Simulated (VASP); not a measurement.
# Te2Mo in VASP: single point with PBEsol+D3(BJ)

Aim: the single point of Te2Mo with PBEsol+D3(BJ).

All numbers are computed with VASP 6.6.1; they aren't measurements. Logs are shortened: lines on timing, memory, paths and dates and some standing lists are left out, and cuts for length are marked.

## Step 1: The cell of the first run

The cell holds a slab with vacuum, 3 atoms: a = 3.447 Å, b = 3.447 Å, c = 25.460 Å, α = 90.00°, β = 90.00°, γ = 120.00°.

## Step 2: Single point, PBEsol+D3(BJ)

File INCAR:

```
ALGO = Normal ; DIPOL = 0.5 0.5 0.369
EDIFF = 1E-6 ; ENCUT = 400
GGA = PS ; GGA_COMPAT = False
IDIPOL = 3 ; ISIF = 2
ISMEAR = 0 ; IVDW = 12
LASPH = True ; LCHARG = True
LDIPOL = True ; LELF = True
LREAL = False ; LVACPOTAV = True
LVHAR = True ; LWAVE = False
NBANDS = 20 ; NELM = 120
NELMDL = -8 ; PREC = Accurate
SIGMA = 0.04
```

File KPOINTS:

```
k-points
0
Gamma
  12 12 1
```

File POSCAR:

```
Te2Mo
1.0
    3.4469948098      0.0000000000      0.0000000000
   -1.7234974049      2.9851850720      0.0000000000
    0.0000000000      0.0000000000     25.4600000000
Te Mo
2 1
Direct
    0.6666666667      0.3333333333      0.2975141563
    0.6666666667      0.3333333333      0.4398887272
    0.3333333333      0.6666666667      0.3686541795
```

Potentials or basis: VASP PAW PBE potentials, release 64 (Te, Mo_sv).

Run with:

```console
> cat potpaw_PBE.64/Te/POTCAR potpaw_PBE.64/Mo_sv/POTCAR > POTCAR
> mpirun -np 1 vasp_std > vasp.out
```

OUTCAR:

```text
EDIFF = 1E-6
   ENCUT = 400
   GGA = PS
   ISIF = 2
   ISMEAR = 0
   IVDW = 12
   LASPH = True
   LREAL = False
   NELM = 120
   NELMDL = -8
   PREC = Accurate
 IVDW          = 12

 ion  position               nearest neighbor table
   1  0.667  0.333  0.298-   3 2.69   3 2.69   3 2.69   2 3.62
   2  0.667  0.333  0.440-   3 2.69   3 2.69   3 2.69   1 3.62
   3  0.333  0.667  0.369-   1 2.69   1 2.69   1 2.69   2 2.69   2 2.69   2 2.69

  LATTYP: Found a hexagonal cell.
 ALAT       =     3.4469948098
 C/A-ratio  =     7.3861439906

  Lattice vectors:

 A1 = (   3.4469948098,   0.0000000000,   0.0000000000)
 A2 = (  -1.7234974049,   2.9851850720,   0.0000000000)
 A3 = (   0.0000000000,   0.0000000000,  25.4600000000)

Analysis of symmetry for initial positions (statically):
=====================================================================
 Subroutine PRICEL returns:
 Original cell was already a primitive cell.

 Routine SETGRP: Setting up the symmetry group for a
 hexagonal supercell.

 Subroutine GETGRP returns: Found  6 space group operations
 (whereof  6 operations were pure point group operations)
 out of a pool of 24 trial point group operations.

The static configuration has the point symmetry C_3v.

Analysis of symmetry for dynamics (positions and initial velocities):
=====================================================================
 Subroutine PRICEL returns:
 Original cell was already a primitive cell.

 Routine SETGRP: Setting up the symmetry group for a
 hexagonal supercell.

 Subroutine GETGRP returns: Found  6 space group operations
 (whereof  6 operations were pure point group operations)
 out of a pool of 24 trial point group operations.

The dynamic configuration has the point symmetry C_3v.

 Subroutine INISYM returns: Found  6 space group operations
 (whereof  6 operations are pure point group operations),
 and found     1 'primitive' translations

----------------------------------------------------------------------------------------

                                     Primitive cell

  volume of cell :     261.9813

  direct lattice vectors                    reciprocal lattice vectors
     3.446994810  0.000000000  0.000000000     0.290107777  0.167493803  0.000000000
    -1.723497405  2.985185072  0.000000000     0.000000000  0.334987606  0.000000000
     0.000000000  0.000000000 25.460000000     0.000000000  0.000000000  0.039277298

  length of vectors
     3.446994810  3.446994810 25.460000000     0.334987606  0.334987606  0.039277298

  position of ions in fractional coordinates (direct lattice)
     0.666666667  0.333333333  0.297514156
     0.666666667  0.333333333  0.439888727
     0.333333333  0.666666667  0.368654179

  ion indices of the primitive-cell ions
   primitive index   ion index
                 1           1
                 2           2
                 3           3

----------------------------------------------------------------------------------------

 KPOINTS: k-points

Automatic generation of k-mesh.
 Grid dimensions read from file:
 generate k-points for:   12   12    1

 Generating k-lattice:

  Cartesian coordinates                     Fractional coordinates (reciprocal lattice)
     0.024175648  0.013957817  0.000000000     0.083333333  0.000000000  0.000000000
     0.000000000  0.027915634  0.000000000     0.000000000  0.083333333  0.000000000
     0.000000000  0.000000000  0.039277298     0.000000000  0.000000000  1.000000000

  Length of vectors
     0.027915634  0.027915634  0.039277298

  Shift w.r.t. Gamma in fractional coordinates (k-lattice)
     0.000000000  0.000000000  0.000000000

 Subroutine IBZKPT returns following result:
 ===========================================

 Found     19 irreducible k-points:

 Following reciprocal coordinates:
            Coordinates               Weight
  0.000000  0.000000  0.000000      1.000000
  0.083333 -0.000000  0.000000      6.000000
  0.166667  0.000000  0.000000      6.000000
  0.250000  0.000000  0.000000      6.000000
  0.333333  0.000000  0.000000      6.000000
  0.416667  0.000000  0.000000      6.000000
[... 11 lines left out ...]
  0.333333  0.250000  0.000000     12.000000
  0.333333  0.333333  0.000000      2.000000
   k-points           NKPTS =     19   k-points in BZ     NKDIM =     19   number of bands    NBANDS=     20
   number of dos      NEDOS =    301   number of ions     NIONS =      3
   total plane-waves  NPLWV =  96768
   dimension x,y,z NGX =    24 NGY =   24 NGZ =  168
   dimension x,y,z NGXF=    48 NGYF=   48 NGZF=  336
   ions per type =               2   1
   NGX,Y,Z   is equivalent  to a cutoff of  11.58, 11.58, 10.97 a.u.
   NGXF,Y,Z  is equivalent  to a cutoff of  23.15, 23.15, 21.94 a.u.
 SYSTEM =  unknown system
   PREC   = accura    normal or accurate (medium, high low for compatibility)
   ISTART =      0    job   : 0-new  1-cont  2-samecut
   ICHARG =      2    charge: 1-file 2-atom 10-const
   ISPIN  =      1    spin polarized calculation?
   LNONCOLLINEAR =      F non collinear calculations
   LSORBIT =      F    spin-orbit coupling
   LASPH  =      T    aspherical Exc in radial PAW
   ENCUT  =  400.0 eV  29.40 Ry    5.42 a.u.   5.62  5.62 41.52*2*pi/ulx,y,z
   NELM   =    120;   NELMIN=  2; NELMDL= -8     # of ELM steps
   EDIFF  = 0.1E-05   stopping-criterion for ELM
   LREAL  =      F    real-space projection
   EDIFFG = 0.1E-04   stopping-criterion for IOM
   NSW    =      0    number of steps for IOM
   IBRION =     -1    ionic relax: 0-MD 1-quasi-New 2-CG
   NFREE  =      0    steps in history (QN), initial steepest desc. (CG)
   ISIF   =      2    stress and relaxation
   ISYM   =      2    0-nonsym 1-usesym 2-fastsym
   POTIM  = 0.5000    time-step for ionic-motion
   TEBEG  =    0.0;   TEEND  =   0.0 temperature during run
   PSTRESS=    0.0 pullay stress
   NELECT =      26.0000    total number of electrons
   NUPDOWN=      -1.0000    fix difference up-down
   EMIN   =  10.00;   EMAX   =-10.00  energy-range for DOS
   EFERMI =   0.00;   METHOD = LEGACY
   ISMEAR =     0;   SIGMA  =   0.04  broadening in eV -4-tet -1-fermi 0-gaus
   EFERMI_NEDOS =   21; number of points for ismear=-14 and -15
   IALGO  =     38    algorithm
   IMIX   =      4    mixing-type and parameters
     AMIX     =   0.40;   BMIX     =  1.00
     AMIX_MAG =   1.60;   BMIX_MAG =  1.00
  volume/ion in A,a.u.               =      87.33       589.31
  Fermi-wavevector in a.u.,A,eV,Ry     =   0.757953  1.432324  7.816457  0.574493
  Thomas-Fermi vector in A             =   1.856415
   LORBIT       =      0    0 simple, 1 ext, 2 COOP (PROOUT), +10 PAW based schemes
   GGA     = PS    functional components
   LHFCALC =     F    Hartree Fock is set to
   AEXX    =    0.0000 exact exchange contribution
   IVDW    =    12    specifies the selected vdW correction
   LEPSILON=     F    determine dielectric tensor
   LRPA    =     F    only Hartree local field effects (RPA)
 non-spin polarized calculation
 Gauss-broadening in eV      SIGMA  =   0.04
  energy-cutoff  :      400.00
  volume of cell :      261.98
 maximum number of plane-waves:      4803
 NGX is ok and might be reduce to    24
   NGX = 11   NGY = 11   NGZ = 83

 dipolmoment           0.000000      0.000000      0.000030 electrons x Angstroem

 number of electron      26.0000005 magnetization

 dipolmoment           0.000000      0.000000     -0.000191 electrons x Angstroem

 Free energy of the ion-electron system (eV)
  ---------------------------------------------------
  ext. energy  EPLUGINS =         0.00000000
  ---------------------------------------------------
  free energy    TOTEN  =       -19.59953946 eV

  energy without entropy =      -19.59953946  energy(sigma->0) =      -19.59953946

 E-fermi :  -0.9297     XC(G=0):  -3.3923

 val. band max:       -1.2539415903   @ k =   0.3333   0.3333   0.0000
 cond. band min:       0.0272600145   @ k =   0.2500   0.1667   0.0000
 fundamental gap:      1.2812016048
 Fermi energy:        -0.9297100095

 k-point     1 :       0.0000    0.0000    0.0000
  band No.  band energies     occupation
      1     -61.7409      2.00000
      2     -35.9885      2.00000
      3     -35.7940      2.00000
      4     -35.7940      2.00000
      5     -14.1902      2.00000
      6     -13.2258      2.00000
[... 12 lines left out ...]
     19       3.2848      0.00000
     20       3.7943      0.00000

 k-point     2 :       0.0833   -0.0000    0.0000
  band No.  band energies     occupation
      1     -61.7400      2.00000
      2     -35.9862      2.00000
      3     -35.8052      2.00000
      4     -35.7966      2.00000
      5     -14.0839      2.00000
      6     -13.1511      2.00000
[... 12 lines left out ...]
     19       3.4087      0.00000
     20       3.9196      0.00000

 k-point     3 :       0.1667    0.0000    0.0000
  band No.  band energies     occupation
      1     -61.7376      2.00000
      2     -35.9793      2.00000
      3     -35.8355      2.00000
      4     -35.8036      2.00000
      5     -13.7740      2.00000
      6     -12.9335      2.00000
[... 12 lines left out ...]
     19       3.7680      0.00000
     20       4.2629      0.00000

 k-point     4 :       0.2500    0.0000    0.0000
  band No.  band energies     occupation
      1     -61.7343      2.00000
      2     -35.9701      2.00000
      3     -35.8767      2.00000
      4     -35.8131      2.00000
      5     -13.2907      2.00000
      6     -12.5961      2.00000
[... 314 lines left out ...]
 k-point    18 :       0.3333    0.2500    0.0000
  band No.  band energies     occupation
      1     -61.7264      2.00000
      2     -35.9480      2.00000
      3     -35.9301      2.00000
      4     -35.8793      2.00000
      5     -11.6589      2.00000
      6     -11.4838      2.00000
[... 12 lines left out ...]
     19       4.8170      0.00000
     20       5.9070      0.00000

 k-point    19 :       0.3333    0.3333    0.0000
  band No.  band energies     occupation
      1     -61.7260      2.00000
      2     -35.9468      2.00000
      3     -35.9183      2.00000
      4     -35.8979      2.00000
      5     -11.5410      2.00000
      6     -11.4006      2.00000
[... 12 lines left out ...]
     19       3.9994      0.00000
     20       6.0940      0.00000

------------------------ aborting loop because EDIFF is reached ----------------------------------------

 Edisp (eV)   -1.07866

 E8    (eV) :    -0.7633

  FORCE on cell =-STRESS in cart. coord.  units (eV):
  Direction    XX          YY          ZZ          XY          YZ          ZX
  --------------------------------------------------------------------------------------
  -------------------------------------------------------------------------------------
  Total      -0.04806    -0.04806     0.12746     0.00000     0.00000     0.00000
  in kB      -0.29393    -0.29393     0.77949     0.00000     0.00000     0.00000
  external pressure =        0.06 kB  Pullay stress =        0.00 kB

 VOLUME and BASIS-vectors are now :
 -----------------------------------------------------------------------------
  energy-cutoff  :      400.00
  volume of cell :      261.98
      direct lattice vectors                 reciprocal lattice vectors
     3.446994810  0.000000000  0.000000000     0.290107777  0.167493803  0.000000000
    -1.723497405  2.985185072  0.000000000     0.000000000  0.334987606  0.000000000
     0.000000000  0.000000000 25.460000000     0.000000000  0.000000000  0.039277298

 POSITION                                       TOTAL-FORCE (eV/Angst)
 -----------------------------------------------------------------------------------
      1.72350      0.99506      7.57471        -0.000000     -0.000000     -0.078548
      1.72350      0.99506     11.19957        -0.000000     -0.000000      0.050246
     -0.00000      1.99012      9.38594         0.000000      0.000000      0.028302
 -----------------------------------------------------------------------------------
    total drift:                                0.000000     -0.000000      0.000826

  FREE ENERGIE OF THE ION-ELECTRON SYSTEM (eV)
  ---------------------------------------------------
  free  energy   TOTEN  =       -20.6781989265 eV

  energy  without entropy=      -20.6781989265  energy(sigma->0) =      -20.67819893

 vacuum level on the upper side and lower side of the slab         3.649         3.653
```

It took 3 min on 1 thread of Intel Xeon 8481C, shared host; peak memory 0.32 GiB.

Results:

```yaml
Free_energy: -20.6782 eV
Largest_force: 0.079 eV/Å
Band_gap_on_the_k_mesh: 1.28 eV (least direct gap 1.31 eV)
Dispersion_energy_per_atom: -0.360 eV
```

Forces on the atoms (eV/Å):
```
Te   0.000  0.000 -0.079
Te   0.000  0.000  0.050
Mo   0.000  0.000  0.028
```

Caveat: the PAW data sets were made with another functional, which shifts forces and pressure a little; spin-orbit coupling is left out, which moves the levels of the heavy elements.
